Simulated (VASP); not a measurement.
Here is a VASP 6.6.1 calculation.

Contents of INCAR:

```
SYSTEM = VN
ALGO     = Normal         ! electronic algorithm
DIPOL    = 0.5 0.5 0.500
EDIFF    = 1E-6           ! SCF threshold, eV
ENCUT    = 520            ! plane-wave cutoff, eV
GGA      = PS             ! functional
IDIPOL   = 3            
ISIF     = 2              ! what is computed and relaxed
ISMEAR   = 0              ! smearing method
LASPH    = .True.         ! aspherical terms in the spheres
LCHARG   = .True.         ! write CHGCAR
LDIPOL   = .True.       
LELF     = .True.         ! ELF
LREAL    = .False.        ! projectors in reciprocal space
LVACPOTAV= .True.       
LVHAR    = .True.       
LWAVE    = .False.        ! write WAVECAR
NBANDS   = 56             ! bands
NELM     = 60             ! most SCF steps
PREC     = Accurate       ! precision mode
SIGMA    = 0.1            ! smearing width, eV
```

KPOINTS

```
k-points
0
Gamma
  12 12 1
  0 0 0
```

POSCAR

```
VN
1.0
    2.8799338781      0.0000000000      0.0000000000
   -1.4399669391      2.4940958997      0.0000000000
    0.0000000000      0.0000000000     25.5815527416
N V
5 5
Direct
    0.3333333333      0.6666666667      0.2931800144
    0.0000000000      0.0000000000      0.3851000080
    0.6666666667      0.3333333333      0.4770200016
    0.3333333333      0.6666666667      0.5689399952
    0.0000000000      0.0000000000      0.6608599888
    0.6666666667      0.3333333333      0.3391400112
    0.3333333333      0.6666666667      0.4310600048
    0.0000000000      0.0000000000      0.5229799984
    0.6666666667      0.3333333333      0.6148999920
    0.3333333333      0.6666666667      0.7068199856
```

Potentials or basis: VASP PAW PBE potentials, release 64 (N, V_sv).

Run with:

```bash
$ cat potpaw_PBE.64/N/POTCAR potpaw_PBE.64/V_sv/POTCAR > POTCAR
$ mpirun -np 1 vasp_std > vasp.out
```

Predict the largest force.

4.213 eV/Å.

What does it give for the band gap on the k mesh?

Zero (bands 45 and 46 overlap by 0.96 eV).

Forces on the atoms (eV/Å):
```
N    0.000  0.000  3.785
N    0.000  0.000  0.451
N    0.000  0.000  0.240
N    0.000  0.000  0.253
N    0.000  0.000  1.754
V    0.000  0.000 -4.213
V    0.000  0.000 -0.389
V    0.000  0.000 -0.061
V    0.000  0.000  0.105
V    0.000  0.000 -1.924
```

Caveat: the PAW data sets were made with another functional, which shifts forces and pressure a little; the run has no spin polarisation. With open d or f shells a metallic result of PBEsol can be an artefact of self-interaction; +U or a hybrid may open a gap.

Timing: the PBEsol single point behind this (10 atoms in its input) took 16 min of wall time on one MPI rank of Intel Xeon Platinum 8375C (Ice Lake). The host was shared, so the time is rough.
